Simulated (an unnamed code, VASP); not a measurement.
**One calculation of CdTe, two programs**

```
CELL_PARAMETERS angstrom
0.00000 3.19062 3.19062
3.19062 0.00000 3.19062
3.19062 3.19062 0.00000
ATOMIC_POSITIONS crystal
Cd 0.98915 0.01085 0.98915
Te 0.75956 0.74044 0.75956
```

Change from the starting cell: mode 6 frozen in at -0.070 Å, equal normal strain along x, y and z -0.0167.

Alike in both runs: task single point; functional PBEsol; k mesh 8 × 8 × 8; occupations gaussian, width 0.05 eV; no spin polarisation.

|  | VASP | unnamed code |
| --- | --- | --- |
| version | VASP 6.6.1 | unnamed code |
| potentials or method | VASP PAW PBE potentials, release 64 (Cd, Te), cutoff 500 eV | scalar-relativistic, plane waves, PAW |
| valence electrons in the cell | 18 | 36 |

VASP gave:

* gap on the k mesh at the Fermi level (eV): 0.74
* least direct gap on the mesh (eV): 0.74
* pressure (GPa): 2.9
* traceless stress, the component that is largest in VASP (GPa): 2.50
* rms of the force components (eV/Å): 0.398

Question: Which values does the unnamed code return?

Answer: gap on the k mesh at the Fermi level (eV): 0.73; least direct gap on the mesh (eV): 0.73; pressure (GPa): 2.7; traceless stress, the component that is largest in VASP (GPa): 2.44; rms of the force components (eV/Å): 0.390.

VASP's potentials were made for PBE, not for PBEsol, and the unnamed code warns of the same on its side. Atom by atom the forces differ by 0.008 eV/Å (rms over components). VASP's potentials hold 18 valence electrons a cell and the unnamed code's 36, so a difference there can come from the potentials and not from the codes.

Neither program's run includes spin-orbit coupling.

Run times:

- unnamed code: 3.8 s of wall time on 1 thread of an AMD EPYC 9R45 (Zen 5), started by `dft run input.yaml --threads 1 --pin off --max-ram 2048MiB --backend cpu --events-out ev --progress --plain --runs-dir out`.

Each run was timed once on a host shared with other jobs, which can slow it. A time includes anything else that the run computed. The unnamed code was a development build. These times show the scale of the cost.
